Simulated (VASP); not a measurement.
# Pt (Pm-3m) in VASP: further runs

Runs on Pt. Level: LDA. Tasks: single point, relaxation of cell and atoms.

Program: VASP 6.6.1. These are calculated values, not measurements. Logs are shortened: lines on timing, memory, paths and dates and some standing lists are left out, and cuts for length are marked.

**1. The cell of the first run**

Symmetry: Pm-3m, No. 221, cubic system. Conventional cell: a = 2.435 Å, b = 2.435 Å, c = 2.435 Å, α = 90.00°, β = 90.00°, γ = 90.00°. Within 3.2 Å of Pt (site symmetry m-3m) lie 6 Pt at 2.43 Å.

This isn't the form of Pt at room conditions, which is fcc.

**2. Single point, LDA (14.43 Å³/atom)**

INCAR reads:

```
PREC     = Accurate       # precision mode
ENCUT    = 500            # plane-wave cutoff, eV
EDIFF    = 1E-6           # SCF threshold, eV
ISMEAR   = -1             # smearing method
SIGMA    = 0.1            # smearing width, eV
LREAL    = F              # projectors in reciprocal space
LASPH    = T              # aspherical terms in the spheres
NELM     = 120            # most SCF steps
ALGO     = Normal         # electronic algorithm
ISIF     = 2              # what is computed and relaxed
LWAVE    = F              # write WAVECAR
LCHARG   = F              # write CHGCAR
NBANDS   = 11             # bands
GGA_COMPAT= F
```

KPOINTS reads:

```
regular mesh
0
Gamma
  17 17 17
```

POSCAR reads:

```
Pt
1.0
    2.4346290923      0.0000000000      0.0000000000
    0.0000000000      2.4346290923      0.0000000000
    0.0000000000      0.0000000000      2.4346290923
Pt
1
Direct
    0.0000000000      0.0000000000      0.0000000000
```

Potentials or basis: VASP PAW LDA potentials, release 64 (Pt).

Started as:

```
$ cat potpaw_LDA.64/Pt/POTCAR > POTCAR
$ mpirun -np 1 vasp_std > vasp.out
```

OUTCAR:

```text
PREC = Accurate
   ENCUT = 500
   EDIFF = 1E-6
   ISMEAR = -1
   LREAL = F
   LASPH = T
   NELM = 120
   ISIF = 2

 ion  position               nearest neighbor table
   1  0.000  0.000  0.000-

  LATTYP: Found a simple cubic cell.
 ALAT       =     2.4346290923

  Lattice vectors:

 A1 = (   2.4346290923,   0.0000000000,   0.0000000000)
 A2 = (   0.0000000000,   2.4346290923,   0.0000000000)
 A3 = (   0.0000000000,   0.0000000000,   2.4346290923)

Analysis of symmetry for initial positions (statically):
=====================================================================
 Subroutine PRICEL returns:
 Original cell was already a primitive cell.

 Routine SETGRP: Setting up the symmetry group for a
 simple cubic supercell.

 Subroutine GETGRP returns: Found 48 space group operations
 (whereof 48 operations were pure point group operations)
 out of a pool of 48 trial point group operations.

The static configuration has the point symmetry O_h .

Analysis of symmetry for dynamics (positions and initial velocities):
=====================================================================
 Subroutine PRICEL returns:
 Original cell was already a primitive cell.

 Routine SETGRP: Setting up the symmetry group for a
 simple cubic supercell.

 Subroutine GETGRP returns: Found 48 space group operations
 (whereof 48 operations were pure point group operations)
 out of a pool of 48 trial point group operations.

The dynamic configuration has the point symmetry O_h .

 Subroutine INISYM returns: Found 48 space group operations
 (whereof 48 operations are pure point group operations),
 and found     1 'primitive' translations

----------------------------------------------------------------------------------------

                                     Primitive cell

  volume of cell :      14.4311

  direct lattice vectors                    reciprocal lattice vectors
     2.434629092  0.000000000  0.000000000     0.410740183  0.000000000  0.000000000
     0.000000000  2.434629092  0.000000000     0.000000000  0.410740183  0.000000000
     0.000000000  0.000000000  2.434629092     0.000000000  0.000000000  0.410740183

  length of vectors
     2.434629092  2.434629092  2.434629092     0.410740183  0.410740183  0.410740183

  position of ions in fractional coordinates (direct lattice)
     0.000000000  0.000000000  0.000000000

  ion indices of the primitive-cell ions
   primitive index   ion index
                 1           1

----------------------------------------------------------------------------------------

 KPOINTS: regular mesh

Automatic generation of k-mesh.
 Grid dimensions read from file:
 generate k-points for:   17   17   17

 Generating k-lattice:

  Cartesian coordinates                     Fractional coordinates (reciprocal lattice)
     0.024161187  0.000000000  0.000000000     0.058823529  0.000000000  0.000000000
     0.000000000  0.024161187  0.000000000     0.000000000  0.058823529  0.000000000
     0.000000000  0.000000000  0.024161187     0.000000000  0.000000000  0.058823529

  Length of vectors
     0.024161187  0.024161187  0.024161187

  Shift w.r.t. Gamma in fractional coordinates (k-lattice)
     0.000000000  0.000000000  0.000000000

 Subroutine IBZKPT returns following result:
 ===========================================

 Found    165 irreducible k-points:

 Following reciprocal coordinates:
            Coordinates               Weight
  0.000000  0.000000  0.000000      1.000000
  0.058824  0.000000  0.000000      6.000000
  0.117647  0.000000  0.000000      6.000000
  0.176471  0.000000  0.000000      6.000000
  0.235294  0.000000  0.000000      6.000000
  0.294118  0.000000  0.000000      6.000000
[... 16 lines left out ...]
  0.411765  0.117647  0.000000     24.000000
  0.470588  0.117647  0.000000     24.000000
 [... further k-points ...]
   k-points           NKPTS =    165   k-points in BZ     NKDIM =    165   number of bands    NBANDS=     11
   number of dos      NEDOS =    301   number of ions     NIONS =      1
   total plane-waves  NPLWV =   5832
   dimension x,y,z NGX =    18 NGY =   18 NGZ =   18
   dimension x,y,z NGXF=    36 NGYF=   36 NGZF=   36
   ions per type =               1
   NGX,Y,Z   is equivalent  to a cutoff of  12.29, 12.29, 12.29 a.u.
   NGXF,Y,Z  is equivalent  to a cutoff of  24.58, 24.58, 24.58 a.u.
 SYSTEM =  unknown system
   PREC   = accura    normal or accurate (medium, high low for compatibility)
   ISTART =      0    job   : 0-new  1-cont  2-samecut
   ICHARG =      2    charge: 1-file 2-atom 10-const
   ISPIN  =      1    spin polarized calculation?
   LNONCOLLINEAR =      F non collinear calculations
   LSORBIT =      F    spin-orbit coupling
   LASPH  =      T    aspherical Exc in radial PAW
   ENCUT  =  500.0 eV  36.75 Ry    6.06 a.u.   4.44  4.44  4.44*2*pi/ulx,y,z
   NELM   =    120;   NELMIN=  2; NELMDL= -5     # of ELM steps
   EDIFF  = 0.1E-05   stopping-criterion for ELM
   LREAL  =      F    real-space projection
   EDIFFG = 0.1E-04   stopping-criterion for IOM
   NSW    =      0    number of steps for IOM
   IBRION =     -1    ionic relax: 0-MD 1-quasi-New 2-CG
   NFREE  =      0    steps in history (QN), initial steepest desc. (CG)
   ISIF   =      2    stress and relaxation
   ISYM   =      2    0-nonsym 1-usesym 2-fastsym
   POTIM  = 0.5000    time-step for ionic-motion
   TEBEG  =    0.0;   TEEND  =   0.0 temperature during run
   PSTRESS=    0.0 pullay stress
   NELECT =      10.0000    total number of electrons
   NUPDOWN=      -1.0000    fix difference up-down
   EMIN   =  10.00;   EMAX   =-10.00  energy-range for DOS
   EFERMI =   0.00;   METHOD = LEGACY
   ISMEAR =    -1;   SIGMA  =   0.10  broadening in eV -4-tet -1-fermi 0-gaus
   EFERMI_NEDOS =   21; number of points for ismear=-14 and -15
   IALGO  =     38    algorithm
   IMIX   =      4    mixing-type and parameters
     AMIX     =   0.40;   BMIX     =  1.00
     AMIX_MAG =   1.60;   BMIX_MAG =  1.00
  volume/ion in A,a.u.               =      14.43        97.39
  Fermi-wavevector in a.u.,A,eV,Ry     =   1.448690  2.737626 28.554570  2.098702
  Thomas-Fermi vector in A             =   2.566502
   LORBIT       =      0    0 simple, 1 ext, 2 COOP (PROOUT), +10 PAW based schemes
   GGA     = CA    functional components
   LHFCALC =     F    Hartree Fock is set to
   AEXX    =    0.0000 exact exchange contribution
   IVDW    =     0    specifies the selected vdW correction
   LEPSILON=     F    determine dielectric tensor
   LRPA    =     F    only Hartree local field effects (RPA)
 non-spin polarized calculation
  energy-cutoff  :      500.00
  volume of cell :       14.43
 maximum number of plane-waves:       380
 NGX is ok and might be reduce to    18

 number of electron      10.0000000 magnetization

 number of electron       9.9999998 magnetization

 Free energy of the ion-electron system (eV)
  ---------------------------------------------------
  ext. energy  EPLUGINS =         0.00000000
  ---------------------------------------------------
  free energy    TOTEN  =        -6.58044034 eV

  energy without entropy =       -6.54716241  energy(sigma->0) =       -6.56380138

 E-fermi :  12.0998     XC(G=0): -13.7975

 val. band max:       12.0994573599   @ k =   0.1176   0.1176   0.0588
 cond. band min:      12.1212260766   @ k =   0.1176   0.0000   0.0000
 fundamental gap:      0.0217687166
 Fermi energy:        12.0998290164

 k-point     1 :       0.0000    0.0000    0.0000
  band No.  band energies     occupation
      1       1.4191      2.00000
      2       4.2484      2.00000
      3       4.2484      2.00000
      4      12.6432      0.00870
      5      12.6432      0.00870
      6      12.6432      0.00870
      7      28.3907      0.00000
      8      28.3907      0.00000
      9      28.3907      0.00000
     10      35.5070      0.00000
     11      38.3594      0.00000

 k-point     2 :       0.0588    0.0000    0.0000
  band No.  band energies     occupation
      1       1.5413      2.00000
      2       4.2737      2.00000
      3       4.3718      2.00000
      4      12.5033      0.03477
      5      12.5033      0.03477
      6      12.6537      0.00783
      7      27.6361      0.00000
      8      28.6230      0.00000
      9      28.6230      0.00000
     10      36.0419      0.00000
     11      37.0760      0.00000

 k-point     3 :       0.1176    0.0000    0.0000
  band No.  band energies     occupation
      1       1.8800      2.00000
      2       4.3468      2.00000
      3       4.7542      2.00000
      4      12.1212      0.89342
      5      12.1212      0.89342
      6      12.6841      0.00579
      7      25.9951      0.00000
      8      29.2737      0.00000
      9      29.2737      0.00000
     10      35.1697      0.00000
     11      36.7024      0.00000

 k-point     4 :       0.1765    0.0000    0.0000
  band No.  band energies     occupation
      1       2.3618      2.00000
      2       4.4599      2.00000
      3       5.4200      2.00000
      4      11.5867      1.98825
      5      11.5867      1.98825
      6      12.7304      0.00365
      7      24.1535      0.00000
      8      30.2294      0.00000
      9      30.2294      0.00000
     10      33.3701      0.00000
     11      36.9046      0.00000

 k-point     5 :       0.2353    0.0000    0.0000
  band No.  band energies     occupation
      1       2.8990      2.00000
      2       4.5998      2.00000
      3       6.3700      2.00000
      4      10.9998      1.99997
      5      10.9998      1.99997
      6      12.7867      0.00208
      7      22.3898      0.00000
      8      31.3560      0.00000
      9      31.3560      0.00000
     10      31.7833      0.00000
     11      36.7329      0.00000
[... 211 lines left out ...]
 k-point    21 :       0.2941    0.1176    0.0000
  band No.  band energies     occupation
      1       3.8587      2.00000
      2       5.1944      2.00000
      3       7.4449      2.00000
      4      10.1290      2.00000
      5      10.5072      2.00000
      6      12.3706      0.12507
      7      21.4820      0.00000
      8      29.2180      0.00000
      9      31.4374      0.00000
     10      33.5417      0.00000
     11      38.2453      0.00000

 k-point    22 :       0.3529    0.1176    0.0000
  band No.  band energies     occupation
      1       4.3006      2.00000
      2       5.3711      2.00000
      3       7.9489      2.00000
      4      10.0504      2.00000
      5      10.4621      2.00000
      6      12.4317      0.06989
      7      20.0654      0.00000
      8      29.4759      0.00000
      9      31.0930      0.00000
     10      34.7124      0.00000
     11      36.3986      0.00000

 k-point    23 :       0.4118    0.1176    0.0000
  band No.  band energies     occupation
      1       4.6362      2.00000
      2       5.5346      2.00000
      3       7.8905      2.00000
      4       9.7250      2.00000
      5      11.3863      1.99841
      6      12.4783      0.04441
      7      18.9370      0.00000
      8      29.1589      0.00000
      9      31.5180      0.00000
     10      34.5570      0.00000
     11      35.7201      0.00000

 k-point    24 :       0.4706    0.1176    0.0000
  band No.  band energies     occupation
      1       4.8162      2.00000
      2       5.6466      2.00000
      3       7.7480      2.00000
      4       9.5563      2.00000
      5      12.1303      0.84861
      6      12.5036      0.03468
      7      18.2501      0.00000
      8      28.8974      0.00000
      9      32.1329      0.00000
     10      33.2169      0.00000
     11      36.3641      0.00000

 [... further k-points ...]

------------------------ aborting loop because EDIFF is reached ----------------------------------------

  FORCE on cell =-STRESS in cart. coord.  units (eV):
  Direction    XX          YY          ZZ          XY          YZ          ZX
  --------------------------------------------------------------------------------------
  -------------------------------------------------------------------------------------
  Total        5.2874373      5.2874373      5.2874373     -0.0000000      0.0000000     -0.0000000
  in kB      587.0260702    587.0260702    587.0260702     -0.0000000      0.0000000     -0.0000000
  external PRESSURE =     587.0260702 kB  Pullay stress =       0.0000000 kB

 VOLUME and BASIS-vectors are now :
 -----------------------------------------------------------------------------
  energy-cutoff  :      500.00
  volume of cell :       14.43
      direct lattice vectors                 reciprocal lattice vectors
     2.434629092  0.000000000  0.000000000     0.410740183  0.000000000  0.000000000
     0.000000000  2.434629092  0.000000000     0.000000000  0.410740183  0.000000000
     0.000000000  0.000000000  2.434629092     0.000000000  0.000000000  0.410740183

 POSITION                                       TOTAL-FORCE (eV/Angst)
 -----------------------------------------------------------------------------------
      0.00000      0.00000      0.00000         0.000000      0.000000      0.000000
 -----------------------------------------------------------------------------------
    total drift:                                0.000000      0.000000      0.000000

  FREE ENERGIE OF THE ION-ELECTRON SYSTEM (eV)
  ---------------------------------------------------
  free  energy   TOTEN  =        -6.5804403437 eV

  energy  without entropy=       -6.5471624145  energy(sigma->0) =       -6.56380138
```

Run time: 25 s. Hardware: 1 thread of Intel Xeon (Emerald Rapids), shared host; peak memory 0.13 GiB.

What came out:

- Free energy: -6.5804 eV
- Pressure: 58.7 GPa
- Band gap on the k mesh: zero (bands 5 and 6 overlap by 4.29 eV)

Levels at points of the mesh, in eV from the Fermi level:
```tsv
k point	band 3	band 4	band 5	band 6	band 7	band 8
(0.00, 0.00, 0.00)	-7.85	0.54	0.54	0.54	16.29	16.29
```

Caveat: the cell stands under pressure; spin-orbit coupling is left out, which moves the levels of the heavy elements.

**3. Relaxation of cell and atoms, LDA**

This run uses another cell than the first one, of 15.95 Å³/atom.

INCAR reads:

```
SYSTEM = Pt
  PREC = Accurate
  ENCUT = 500
  EDIFF = 1E-7
  ISMEAR = -1
  SIGMA = 0.1
  LREAL = .FALSE.
  LASPH = .TRUE.
  NELM = 120
  ALGO = Normal
  ISIF = 3
  LWAVE = .FALSE.
  LCHARG = .FALSE.
  IBRION = 2
  NSW = 60
  EDIFFG = -0.1
  GGA_COMPAT = .FALSE.
  NELMIN = 4
```

KPOINTS reads:

```
regular mesh
0
G
  17 17 17
  0 0 0
```

POSCAR reads:

```
Pt
1.0
    2.5173555025      0.0000000000      0.0000000000
    0.0000000000      2.5173555025      0.0000000000
    0.0000000000      0.0000000000      2.5173555025
Pt
1
Direct
    0.0000000000      0.0000000000      0.0000000000
```

Potentials or basis: VASP PAW LDA potentials, release 64 (Pt).

Started as:

```
$ cat potpaw_LDA.64/Pt/POTCAR > POTCAR
$ mpirun -np 1 vasp_std > vasp.out
```

OUTCAR:

```text
SYSTEM = Pt
   PREC = Accurate
   ENCUT = 500
   EDIFF = 1E-7
   ISMEAR = -1
   LREAL = .FALSE.
   LASPH = .TRUE.
   NELM = 120
   ISIF = 3
   IBRION = 2
   NSW = 60
   EDIFFG = -0.1
   NELMIN = 4

 ion  position               nearest neighbor table
   1  0.000  0.000  0.000-

  LATTYP: Found a simple cubic cell.
 ALAT       =     2.5173555025

  Lattice vectors:

 A1 = (   2.5173555025,   0.0000000000,   0.0000000000)
 A2 = (   0.0000000000,   2.5173555025,   0.0000000000)
 A3 = (   0.0000000000,   0.0000000000,   2.5173555025)

Analysis of symmetry for initial positions (statically):
=====================================================================
 Subroutine PRICEL returns:
 Original cell was already a primitive cell.

 Routine SETGRP: Setting up the symmetry group for a
 simple cubic supercell.

[... 174 lines left out ...]
  band No.  band energies     occupation
      1       0.5386      2.00000
      2       3.3555      2.00000
      3       3.3555      2.00000
      4      10.5776      0.02623
      5      10.5776      0.02623
      6      10.5776      0.02623
      7      25.9284      0.00000
      8      25.9284      0.00000
      9      25.9284      0.00000
[... 380 lines left out ...]
--------------------------------------- Ionic step        4  -------------------------------------------

 number of electron       9.9999996 magnetization

 Free energy of the ion-electron system (eV)
  ---------------------------------------------------
  ext. energy  EPLUGINS =         0.00000000
  ---------------------------------------------------
  free energy    TOTEN  =        -6.98092618 eV

  energy without entropy =       -6.93735349  energy(sigma->0) =       -6.95913983

 E-fermi :   8.9929     XC(G=0): -12.8526

 val. band max:        8.9899175037   @ k =   0.1176   0.0588   0.0000
 cond. band min:       9.0025275999   @ k =   0.4706   0.0588   0.0588
 fundamental gap:      0.0126100962
 Fermi energy:         8.9929363837

 k-point     1 :       0.0000    0.0000    0.0000
  band No.  band energies     occupation
      1       0.0313      2.00000
      2       2.8164      2.00000
      3       2.8164      2.00000
      4       9.3608      0.04926
      5       9.3608      0.04926
      6       9.3608      0.04926
      7      24.4310      0.00000
      8      24.4310      0.00000
      9      24.4310      0.00000
[... 304 lines left out ...]
  FREE ENERGIE OF THE ION-ELECTRON SYSTEM (eV)
  ---------------------------------------------------
  free  energy   TOTEN  =        -6.9809261753 eV

  energy  without entropy=       -6.9373534854  energy(sigma->0) =       -6.95913983

 reached required accuracy - stopping structural energy minimisation
```

OSZICAR:

```text
N       E                     dE             d eps       ncg     rms          rms(c)
DAV:   1     0.331439674008E+02    0.33144E+02   -0.53718E+03  3170   0.990E+02
DAV:   2    -0.691417951130E+01   -0.40058E+02   -0.38375E+02  3158   0.179E+02
DAV:   3    -0.731638531764E+01   -0.40221E+00   -0.39735E+00  3519   0.184E+01
DAV:   4    -0.731784160950E+01   -0.14563E-02   -0.14562E-02  3340   0.114E+00
[... 31 lines left out ...]
DAV:   1    -0.698283304578E+01   -0.22042E-02   -0.40064E-02  3003   0.216E+00    0.278E-01
DAV:   2    -0.698097592791E+01    0.18571E-02   -0.58802E-03  2978   0.693E-01    0.965E-02
DAV:   3    -0.698091876750E+01    0.57160E-04   -0.29812E-04  3135   0.145E-01    0.599E-02
DAV:   4    -0.698092613530E+01   -0.73678E-05   -0.20792E-05  3103   0.336E-02    0.231E-03
DAV:   5    -0.698092617534E+01   -0.40041E-07   -0.46560E-07  3269   0.621E-03
   4 F= -.69809262E+01 E0= -.69591398E+01  d E =-.546160E-01
```

It took 42 s on 1 thread of Intel Xeon (Emerald Rapids), shared host; peak memory 0.14 GiB.

Results:

```yaml
Free_energy: -6.9809 eV
Relaxed_volume: 17.02 Å³/atom
Relaxed_cell: a = 2.572 Å, b = 2.572 Å, c = 2.572 Å, α = 90.00°, β = 90.00°, γ = 90.00°
Space_group_after_relaxing_to_0.1_Å: Pm-3m (No. 221)
Energy_gained_by_relaxing: 54.6 meV/atom
Ionic_steps: 4
Pressure_after_relaxing: -0.1 GPa
Band_gap_on_the_k_mesh: zero (bands 5 and 6 overlap by 3.23 eV)
```

Step by step:
| step | energy change (eV) | largest force (eV/Å) | pressure (GPa) | volume (Å³) |
| --- | --- | --- | --- | --- |
| 1 | 0.0000 | 0.0000 | 17.66 | 15.95 |
| 2 | 0.2701 | 0.0000 | -25.55 | 20.37 |
| 3 | -0.0543 | 0.0000 | -1.13 | 17.10 |
| 4 | -0.0546 | 0.0000 | -0.14 | 17.02 |

Final structure:
```cif
data_structure
_symmetry_space_group_name_H-M 'P 1'
_symmetry_Int_Tables_number 1
_cell_length_a 2.5724
_cell_length_b 2.5724
_cell_length_c 2.5724
_cell_angle_alpha 90.000
_cell_angle_beta 90.000
_cell_angle_gamma 90.000
_cell_volume 17.02
loop_
_atom_site_label
_atom_site_type_symbol
_atom_site_fract_x
_atom_site_fract_y
_atom_site_fract_z
_atom_site_occupancy
Pt1 Pt 0.00000 0.00000 0.00000 1
```

Levels at points of the mesh, in eV from the Fermi level:
| k point | band 2 | band 3 | band 4 | band 5 | band 6 | band 7 | band 8 | band 9 |
| --- | --- | --- | --- | --- | --- | --- | --- | --- |
| (0.00, 0.00, 0.00) | -6.18 | -6.18 | 0.37 | 0.37 | 0.37 | 15.44 | 15.44 | 15.44 |

Caveat: spin-orbit coupling is left out, which moves the levels of the heavy elements.

The gap in the log of VASP goes by the Fermi energy; the results here count the filled bands.